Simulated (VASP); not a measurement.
# OsCl3 (Pm-3m) in VASP: notebook

The runs below take OsCl3 through single point, with PBE+U.

Program: VASP 6.6.1. These are calculated values, not measurements. Logs are shortened: lines on timing, memory, paths and dates and some standing lists are left out, and cuts for length are marked.

## (1) The cell of the first run

Symmetry: Pm-3m, No. 221, cubic system. Conventional cell: a = 4.851 Å, b = 4.851 Å, c = 4.851 Å, α = 90.00°, β = 90.00°, γ = 90.00°. Within 3.2 Å of Os (site symmetry m-3m) lie 6 Cl at 2.43 Å. Within 3.2 Å of Cl (site symmetry 4/mmm) lie 2 Os at 2.43 Å.

## (2) Single point, PBE+U, collinear spin (28.54 Å³/atom)

INCAR

```
PREC = Accurate
ENCUT = 520
EDIFF = 1E-6
ISMEAR = 0
SIGMA = 0.05
LREAL = False
LASPH = True
NELM = 150
ALGO = Normal
ISIF = 2
LWAVE = False
LCHARG = False
ISPIN = 2
MAGMOM = 2.05 0.13 0.13 0.17
LORBIT = 11
LMAXMIX = 4
LDAU = True
LDAUTYPE = 2
LDAUL = 2 -1
LDAUU = 2 0
LDAUJ = 0 0
LDAUPRINT = 1
GGA = PE
NBANDS = 26
```

KPOINTS

```
regular mesh
0
Gamma
  6 6 6
```

POSCAR

```
OsCl3
1.0
    4.8508996640      0.0000000000      0.0000000000
    0.0000000000      4.8508996640      0.0000000000
    0.0000000000      0.0000000000      4.8508996640
Os Cl
1 3
Direct
    0.0000000000      0.0000000000      0.0000000000
    0.5000000000      0.0000000000      0.0000000000
    0.0000000000      0.0000000000      0.5000000000
    0.0000000000      0.5000000000      0.0000000000
```

Potentials or basis: VASP PAW PBE potentials, release 64 (Os, Cl).

On the command line:

```
> cat potpaw_PBE.64/Os/POTCAR potpaw_PBE.64/Cl/POTCAR > POTCAR
> mpirun -np 1 vasp_std > vasp.out
```

OUTCAR:

```text
PREC = Accurate
   ENCUT = 520
   EDIFF = 1E-6
   ISMEAR = 0
   LREAL = False
   LASPH = True
   NELM = 150
   ISIF = 2
   ISPIN = 2
   LORBIT = 11
   GGA = PE

 ion  position               nearest neighbor table
   1  0.000  0.000  0.000-   2 2.43   3 2.43   4 2.43   3 2.43   4 2.43   2 2.43
   2  0.500  0.000  0.000-   1 2.43   1 2.43
   3  0.000  0.000  0.500-   1 2.43   1 2.43
   4  0.000  0.500  0.000-   1 2.43   1 2.43

  LATTYP: Found a simple cubic cell.
 ALAT       =     4.8508996640

  Lattice vectors:

 A1 = (   4.8508996640,   0.0000000000,   0.0000000000)
 A2 = (   0.0000000000,   4.8508996640,   0.0000000000)
 A3 = (   0.0000000000,   0.0000000000,   4.8508996640)

Analysis of symmetry for initial positions (statically):
=====================================================================
 Subroutine PRICEL returns:
 Original cell was already a primitive cell.

 Routine SETGRP: Setting up the symmetry group for a
 simple cubic supercell.

 Subroutine GETGRP returns: Found 48 space group operations
 (whereof 48 operations were pure point group operations)
 out of a pool of 48 trial point group operations.

The static configuration has the point symmetry O_h .

Analysis of symmetry for dynamics (positions and initial velocities):
=====================================================================
 Subroutine PRICEL returns:
 Original cell was already a primitive cell.

 Routine SETGRP: Setting up the symmetry group for a
 simple cubic supercell.

 Subroutine GETGRP returns: Found 48 space group operations
 (whereof 48 operations were pure point group operations)
 out of a pool of 48 trial point group operations.

The dynamic configuration has the point symmetry O_h .

Analysis of structural, dynamic, and magnetic symmetry:
=====================================================================
 Subroutine PRICEL returns:
 Original cell was already a primitive cell.

 Routine SETGRP: Setting up the symmetry group for a
 simple cubic supercell.

 Subroutine GETGRP returns: Found 16 space group operations
 (whereof 16 operations were pure point group operations)
 out of a pool of 48 trial point group operations.

The overall configuration has the point symmetry D_4h.

 Subroutine INISYM returns: Found 16 space group operations
 (whereof 16 operations are pure point group operations),
 and found     1 'primitive' translations

----------------------------------------------------------------------------------------

                                     Primitive cell

  volume of cell :     114.1476

  direct lattice vectors                    reciprocal lattice vectors
     4.850899664  0.000000000  0.000000000     0.206147327  0.000000000  0.000000000
     0.000000000  4.850899664  0.000000000     0.000000000  0.206147327  0.000000000
     0.000000000  0.000000000  4.850899664     0.000000000  0.000000000  0.206147327

  length of vectors
     4.850899664  4.850899664  4.850899664     0.206147327  0.206147327  0.206147327

  position of ions in fractional coordinates (direct lattice)
     0.000000000  0.000000000  0.000000000
     0.500000000  0.000000000  0.000000000
     0.000000000  0.000000000  0.500000000
     0.000000000  0.500000000  0.000000000

  ion indices of the primitive-cell ions
   primitive index   ion index
                 1           1
                 2           2
                 3           3
                 4           4

----------------------------------------------------------------------------------------

[... 75 lines left out ...]
   ISIF   =      2    stress and relaxation
   ISYM   =      2    0-nonsym 1-usesym 2-fastsym
   POTIM  = 0.5000    time-step for ionic-motion
   TEBEG  =    0.0;   TEEND  =   0.0 temperature during run
   PSTRESS=    0.0 pullay stress
   NELECT =      29.0000    total number of electrons
   NUPDOWN=      -1.0000    fix difference up-down
   EMIN   =  10.00;   EMAX   =-10.00  energy-range for DOS
   EFERMI =   0.00;   METHOD = LEGACY
   ISMEAR =     0;   SIGMA  =   0.05  broadening in eV -4-tet -1-fermi 0-gaus
   EFERMI_NEDOS =   21; number of points for ismear=-14 and -15
   IALGO  =     38    algorithm
   IMIX   =      4    mixing-type and parameters
     AMIX     =   0.40;   BMIX     =  1.00
     AMIX_MAG =   1.60;   BMIX_MAG =  1.00
  volume/ion in A,a.u.               =      28.54       192.58
  Fermi-wavevector in a.u.,A,eV,Ry     =   1.036856  1.959374 14.627227  1.075071
  Thomas-Fermi vector in A             =   2.171267
   LORBIT       =     11    0 simple, 1 ext, 2 COOP (PROOUT), +10 PAW based schemes
 LDA+U is selected, type is set to LDAUTYPE =  2
   angular momentum for each species LDAUL =     2   -1
   U (eV)           for each species LDAUU =   2.0  0.0
   J (eV)           for each species LDAUJ =   0.0  0.0
   GGA     = PE    functional components
   LHFCALC =     F    Hartree Fock is set to
   AEXX    =    0.0000 exact exchange contribution
   IVDW    =     0    specifies the selected vdW correction
   LEPSILON=     F    determine dielectric tensor
   LRPA    =     F    only Hartree local field effects (RPA)
 spin polarized calculation
 Gauss-broadening in eV      SIGMA  =   0.05
  energy-cutoff  :      520.00
  volume of cell :      114.15
 maximum number of plane-waves:      3112
   NGX = 19   NGY = 19   NGZ = 19

atom =   1  type =  1  l = 2

 onsite density matrix

spin component  1

  0.9643  0.0000  0.0000  0.0000 -0.0000
  0.0000  0.9643  0.0000  0.0000  0.0000
  0.0000  0.0000  0.7732  0.0000  0.0001
  0.0000  0.0000  0.0000  0.9631  0.0000
 -0.0000  0.0000  0.0001  0.0000  0.7734

spin component  2

  0.3581 -0.0000 -0.0000 -0.0000  0.0000
 -0.0000  0.3581 -0.0000 -0.0000 -0.0000
 -0.0000 -0.0000  0.2495 -0.0000  0.0001
 -0.0000 -0.0000 -0.0000  0.3652  0.0000
  0.0000 -0.0000  0.0001  0.0000  0.2497

 occupancies and eigenvectors

  o =  0.2495  v =  0.0000  0.0000  0.0000  0.0000  0.0000  0.0000 -0.0000  0.8660  0.0000 -0.5000      0.0000  0.0000  0.0000  0.0000  0.0000  0.0000  0.0000  0.0000  0.0000  0.0000
  o =  0.2497  v =  0.0000  0.0000  0.0000  0.0000  0.0000  0.0000  0.0000  0.5000  0.0000  0.8660      0.0000  0.0000  0.0000  0.0000  0.0000  0.0000  0.0000  0.0000  0.0000  0.0000
  o =  0.3581  v =  0.0000  0.0000  0.0000  0.0000  0.0000  0.0000 -1.0000  0.0000  0.0000  0.0000      0.0000  0.0000  0.0000  0.0000  0.0000  0.0000  0.0000  0.0000  0.0000  0.0000
  o =  0.3581  v =  0.0000  0.0000  0.0000  0.0000  0.0000  1.0000  0.0000  0.0000  0.0000  0.0000      0.0000  0.0000  0.0000  0.0000  0.0000  0.0000  0.0000  0.0000  0.0000  0.0000
  o =  0.3652  v =  0.0000  0.0000  0.0000  0.0000  0.0000  0.0000  0.0000 -0.0000  1.0000 -0.0000      0.0000  0.0000  0.0000  0.0000  0.0000  0.0000  0.0000  0.0000  0.0000  0.0000
  o =  0.7732  v =  0.0000 -0.0000 -0.8660 -0.0000  0.5000  0.0000  0.0000  0.0000  0.0000  0.0000      0.0000  0.0000  0.0000  0.0000  0.0000  0.0000  0.0000  0.0000  0.0000  0.0000
  o =  0.7735  v =  0.0000  0.0000  0.5000  0.0000  0.8660  0.0000  0.0000  0.0000  0.0000  0.0000      0.0000  0.0000  0.0000  0.0000  0.0000  0.0000  0.0000  0.0000  0.0000  0.0000
  o =  0.9631  v =  0.0000  0.0000  0.0000 -1.0000  0.0000  0.0000  0.0000  0.0000  0.0000  0.0000      0.0000  0.0000  0.0000  0.0000  0.0000  0.0000  0.0000  0.0000  0.0000  0.0000
  o =  0.9643  v =  0.0000  1.0000 -0.0000  0.0000  0.0000  0.0000  0.0000  0.0000  0.0000  0.0000      0.0000  0.0000  0.0000  0.0000  0.0000  0.0000  0.0000  0.0000  0.0000  0.0000
  o =  0.9643  v =  1.0000  0.0000  0.0000  0.0000  0.0000  0.0000  0.0000  0.0000  0.0000  0.0000      0.0000  0.0000  0.0000  0.0000  0.0000  0.0000  0.0000  0.0000  0.0000  0.0000

 number of electron      29.0000004 magnetization       3.2978228

 Free energy of the ion-electron system (eV)
  ---------------------------------------------------
  ext. energy  EPLUGINS =         0.00000000
  ---------------------------------------------------
  free energy    TOTEN  =       -14.52419975 eV

  energy without entropy =      -14.51969879  energy(sigma->0) =      -14.52194927

 E-fermi :   1.2517     XC(G=0):  -7.9212

 val. band max:        1.2504012080   @ k =   0.3333   0.3333   0.0000
 cond. band min:       1.2571680841   @ k =   0.3333   0.0000   0.3333
 fundamental gap:      0.0067668761
 Fermi energy:         1.2516877836

 spin component 1

 k-point     1 :       0.0000    0.0000    0.0000
  band No.  band energies     occupation
      1     -15.2442      1.00000
      2     -14.4345      1.00000
      3     -14.4312      1.00000
      4      -4.1017      1.00000
      5      -4.0982      1.00000
      6      -4.0982      1.00000
[... 1385 lines left out ...]
     25      11.5327      0.00000
     26      11.7439      0.00000

 [... further k-points ...]

------------------------ aborting loop because EDIFF is reached ----------------------------------------

  FORCE on cell =-STRESS in cart. coord.  units (eV):
  Direction    XX          YY          ZZ          XY          YZ          ZX
  --------------------------------------------------------------------------------------
  -------------------------------------------------------------------------------------
  Total        0.3564962      0.3940387      0.3564962      0.0000000      0.0000000     -0.0000000
  in kB        5.0037840      5.5307311      5.0037840      0.0000000      0.0000000     -0.0000000
  external PRESSURE =       5.1794330 kB  Pullay stress =       0.0000000 kB

 VOLUME and BASIS-vectors are now :
 -----------------------------------------------------------------------------
  energy-cutoff  :      520.00
  volume of cell :      114.15
      direct lattice vectors                 reciprocal lattice vectors
     4.850899664  0.000000000  0.000000000     0.206147327  0.000000000  0.000000000
     0.000000000  4.850899664  0.000000000     0.000000000  0.206147327  0.000000000
     0.000000000  0.000000000  4.850899664     0.000000000  0.000000000  0.206147327

 POSITION                                       TOTAL-FORCE (eV/Angst)
 -----------------------------------------------------------------------------------
      0.00000      0.00000      0.00000         0.000000      0.000000      0.000000
      2.42545      0.00000      0.00000         0.000000      0.000000      0.000000
      0.00000      0.00000      2.42545         0.000000      0.000000      0.000000
      0.00000      2.42545      0.00000         0.000000      0.000000      0.000000
 -----------------------------------------------------------------------------------
    total drift:                                0.000000      0.000000     -0.000000

  FREE ENERGIE OF THE ION-ELECTRON SYSTEM (eV)
  ---------------------------------------------------
  free  energy   TOTEN  =       -14.5241997512 eV

  energy  without entropy=      -14.5196987912  energy(sigma->0) =      -14.52194927

 total charge

# of ion       s       p       d       tot
------------------------------------------
    1        0.456   0.453   5.959   6.868
    2        1.599   3.494   0.000   5.093
    3        1.599   3.494   0.000   5.093
    4        1.599   3.494   0.000   5.093
--------------------------------------------------
tot          5.252  10.936   5.959  22.148

 magnetization (x)

# of ion       s       p       d       tot
------------------------------------------
    1        0.071   0.036   2.835   2.942
    2        0.019   0.108   0.000   0.127
    3        0.019   0.108   0.000   0.127
    4        0.019   0.109   0.000   0.128
--------------------------------------------------
tot          0.127   0.360   2.835   3.323
```

Run time: 3.2 min. Hardware: 1 thread of Intel Xeon Platinum 8259CL at 2.50GHz (Skylake/Cascade Lake), shared host; peak memory 0.35 GiB.

Results:

| Property | Result |
| --- | --- |
| Free energy | -14.5242 eV |
| Pressure | 0.5 GPa |
| Net moment | 3.30 μB per cell |
| Site moments | Os +2.94; Cl +0.13 μB |
| Valence electrons inside the program's atomic spheres | Os 6.87; Cl 5.09 |

Eigenvalues of the final occupation matrices:
```
    site  spin  trace               eigenvalues
site 1 d     1   4.44  0.77 0.77 0.96 0.96 0.96
site 1 d     2   1.58  0.25 0.25 0.36 0.36 0.37
```

Caveat: spin-orbit coupling is left out, which moves the levels of the heavy elements.

## (3) Single point, PBE+U, collinear spin (29.10 Å³/atom)

This run uses another cell than the first one, of 29.10 Å³/atom.

INCAR

```
SYSTEM = OsCl3
PREC     = Accurate       ! precision mode
ENCUT    = 520            ! plane-wave cutoff, eV
EDIFF    = 1E-6           ! SCF threshold, eV
ISMEAR   = 0              ! smearing method
SIGMA    = 0.05           ! smearing width, eV
LREAL    = .False.        ! projectors in reciprocal space
LASPH    = .True.         ! aspherical terms in the spheres
NELM     = 150            ! most SCF steps
ALGO     = Normal         ! electronic algorithm
ISIF     = 2              ! what is computed and relaxed
LWAVE    = .False.        ! write WAVECAR
LCHARG   = .True.         ! write CHGCAR
ISPIN    = 2              ! spin polarisation
MAGMOM   = 2.08 0.13 0.13 0.16 ! initial moments
LORBIT   = 11             ! projections on sites
LMAXMIX  = 4              ! l up to which the mixer works
LDAU     = .True.         ! DFT+U
LDAUTYPE = 2            
LDAUL    = 2 -1           ! shell
LDAUU    = 2 0            ! U, eV
LDAUJ    = 0 0          
LDAUPRINT= 1            
GGA      = PE             ! functional
LELF     = .True.         ! ELF
LVHAR    = .True.       
NBANDS   = 26             ! bands
```

KPOINTS

```
Automatic mesh
0
Gamma
  6 6 6
  0 0 0
```

POSCAR

```
OsCl3
1.0
    4.8823998952      0.0000000000      0.0000000000
    0.0000000000      4.8823998952      0.0000000000
    0.0000000000      0.0000000000      4.8823998952
Os Cl
1 3
Direct
    0.0000000000      0.0000000000      0.0000000000
    0.5000000000      0.0000000000      0.0000000000
    0.0000000000      0.0000000000      0.5000000000
    0.0000000000      0.5000000000      0.0000000000
```

Potentials or basis: VASP PAW PBE potentials, release 64 (Os, Cl).

On the command line:

```
> cat potpaw_PBE.64/Os/POTCAR potpaw_PBE.64/Cl/POTCAR > POTCAR
> mpirun -np 1 vasp_std > vasp.out
```

OUTCAR:

```text
SYSTEM = OsCl3
   PREC = Accurate
   ENCUT = 520
   EDIFF = 1E-6
   ISMEAR = 0
   LREAL = .False.
   LASPH = .True.
   NELM = 150
   ISIF = 2
   ISPIN = 2
   LORBIT = 11
   GGA = PE

 ion  position               nearest neighbor table
   1  0.000  0.000  0.000-   2 2.44   3 2.44   4 2.44   3 2.44   4 2.44   2 2.44
   2  0.500  0.000  0.000-   1 2.44   1 2.44
   3  0.000  0.000  0.500-   1 2.44   1 2.44
   4  0.000  0.500  0.000-   1 2.44   1 2.44

  LATTYP: Found a simple cubic cell.
 ALAT       =     4.8823998952

[... 1654 lines left out ...]
  energy-cutoff  :      520.00
  volume of cell :      116.39
      direct lattice vectors                 reciprocal lattice vectors
     4.882399895  0.000000000  0.000000000     0.204817307  0.000000000  0.000000000
     0.000000000  4.882399895  0.000000000     0.000000000  0.204817307  0.000000000
     0.000000000  0.000000000  4.882399895     0.000000000  0.000000000  0.204817307

 POSITION                                       TOTAL-FORCE (eV/Angst)
 -----------------------------------------------------------------------------------
      0.00000      0.00000      0.00000         0.000000      0.000000      0.000000
      2.44120      0.00000      0.00000         0.000000      0.000000      0.000000
      0.00000      0.00000      2.44120         0.000000      0.000000      0.000000
      0.00000      2.44120      0.00000         0.000000      0.000000      0.000000
 -----------------------------------------------------------------------------------
    total drift:                                0.000000      0.000000     -0.000000

  FREE ENERGIE OF THE ION-ELECTRON SYSTEM (eV)
  ---------------------------------------------------
  free  energy   TOTEN  =       -14.5258998332 eV

  energy  without entropy=      -14.5224603101  energy(sigma->0) =      -14.52418007

 total charge

# of ion       s       p       d       tot
------------------------------------------
    1        0.454   0.438   5.928   6.819
    2        1.599   3.489   0.000   5.088
    3        1.599   3.489   0.000   5.088
    4        1.599   3.489   0.000   5.088
--------------------------------------------------
tot          5.252  10.904   5.928  22.083

 magnetization (x)

# of ion       s       p       d       tot
------------------------------------------
    1        0.077   0.037   2.918   3.032
    2        0.019   0.109   0.000   0.129
    3        0.019   0.109   0.000   0.129
    4        0.019   0.109   0.000   0.129
--------------------------------------------------
tot          0.135   0.365   2.918   3.417
```

It took 2.8 min on 1 thread of Intel Xeon Platinum 8259CL at 2.50GHz (Skylake/Cascade Lake), shared host; peak memory 0.35 GiB.

What came out:

| Item | Value |
| --- | --- |
| Free energy | -14.5259 eV |
| Pressure | -0.3 GPa |
| Net moment | 3.40 μB per cell |
| Site moments | Os +3.03; Cl +0.13 μB |
| Valence electrons inside the program's atomic spheres | Os 6.82; Cl 5.09 |

Eigenvalues of the final occupation matrices:
```csv
site,spin,trace,eigenvalues
site 1 d,1,4.46,0.79 0.79 0.96 0.96 0.96
site 1 d,2,1.52,0.24 0.24 0.35 0.35 0.35
```

Caveat: spin-orbit coupling is left out, which moves the levels of the heavy elements.
